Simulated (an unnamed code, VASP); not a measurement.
## SiCN: VASP beside the unnamed code

File INCAR:

```
  PREC = Accurate
  ENCUT = 600
  EDIFF = 1E-6
  ISMEAR = 0
  SIGMA = 0.1
  LREAL = False
  LASPH = True
  NELM = 100
  ALGO = Normal
  ISIF = 3
  LWAVE = False
  LCHARG = False
  GGA = PE
  IBRION = 2
  NSW = 90
  EDIFFG = -0.04
```

KPOINTS

```
regular mesh
0
Gamma
  4 6 4
```

The input POSCAR:

```
SiCN
1.0
    5.1986177381      0.0000000000      0.0000000000
    0.0000000000      2.5472614594      0.0000000000
    0.0000000000      0.0000000000      6.1844569086
Si C N
4 4 4
Direct
    0.1180000000      0.2500000000      0.8700000000
    0.8820000000      0.7500000000      0.1300000000
    0.6180000000      0.2500000000      0.6300000000
    0.3820000000      0.7500000000      0.3700000000
    0.8350000000      0.2500000000      0.9400000000
    0.1650000000      0.7500000000      0.0600000000
    0.3350000000      0.2500000000      0.5600000000
    0.6650000000      0.7500000000      0.4400000000
    0.5150000000      0.2500000000      0.1750000000
    0.4850000000      0.7500000000      0.8250000000
    0.0150000000      0.2500000000      0.3250000000
    0.9850000000      0.7500000000      0.6750000000
```

Input for the unnamed code:

```yaml
crystal:
  lattice:
    - [5.1986177381, 0.0, 0.0]
    - [0.0, 2.5472614594, 0.0]
    - [0.0, 0.0, 6.1844569086]
  atoms:
    - { symbol: Si, position: [0.118, 0.25, 0.87] }
    - { symbol: Si, position: [0.882, 0.75, 0.13] }
    - { symbol: Si, position: [0.618, 0.25, 0.63] }
    - { symbol: Si, position: [0.382, 0.75, 0.37] }
    - { symbol: C, position: [0.835, 0.25, 0.94] }
    - { symbol: C, position: [0.165, 0.75, 0.06] }
    - { symbol: C, position: [0.335, 0.25, 0.56] }
    - { symbol: C, position: [0.665, 0.75, 0.44] }
    - { symbol: "N", position: [0.515, 0.25, 0.175] }
    - { symbol: "N", position: [0.485, 0.75, 0.825] }
    - { symbol: "N", position: [0.015, 0.25, 0.325] }
    - { symbol: "N", position: [0.985, 0.75, 0.675] }
basis:
  ecutwfc: 420
kpoints:
  mp_grid: { grid: [4, 6, 4] }
hamiltonian:
  xc: pbe
scf:
  occupations: { method: gaussian, width: 0.1 }
  lower_state_search: "off"
output:
  forces: true
  stress: true
  eigenvalues: true
relax:
  adjacent_minimum: "off"
  f_tol: 0.04
  max_steps: 70
  cell: { stress_tol: 0.4 }
```

Alike in both runs: task relaxation of cell and atoms; functional PBE; k mesh 4 × 6 × 4; occupations gaussian, width 0.1 eV; no spin polarisation.

|  | VASP | unnamed code |
| --- | --- | --- |
| version | VASP 6.6.1 | unnamed code |
| potentials or method | VASP PAW PBE potentials, release 64 (Si, C, N) | scalar-relativistic, plane waves, PAW |
| plane-wave cutoff (eV) | 600 | 420 |
| valence electrons in the cell | 52 | 52 |

The unnamed code gave:

| Item | Value |
| --- | --- |
| gap on the k mesh at the Fermi level, each at its own relaxed structure (eV) | none |
| relaxed volume (Å³/atom) | 8.64 |
| relaxed length of the cell vector where the two differ most in proportion (Å) | 7.295 |

Q: What did VASP give for the same quantities?

A: gap on the k mesh at the Fermi level, each at its own relaxed structure (eV): none; relaxed volume (Å³/atom): 8.14; relaxed length of the cell vector where the two differ most in proportion (Å): 4.734.

A gap of «none» marks a metal or a gap that the smearing closes. One of these differences is far larger than is usual between the two programs; its cause wasn't traced.

The k mesh is coarse, so the values compare programs but aren't converged. Noted on VASP's run: the volume moved by over 15 %.

How long it took:

- unnamed code: 8.0 min of wall time on 1 thread of an Arm Neoverse V2, started by `dft run input.yaml --threads 1 --pin off --max-ram 2560MiB --backend cpu --events-out ev --progress --plain --runs-dir out`.

Each time is that of a single run on a shared host, so it is rough. The unnamed code's time covers its whole relaxation, of 47 steps. The unnamed code was a development build. These times show the scale of the cost.
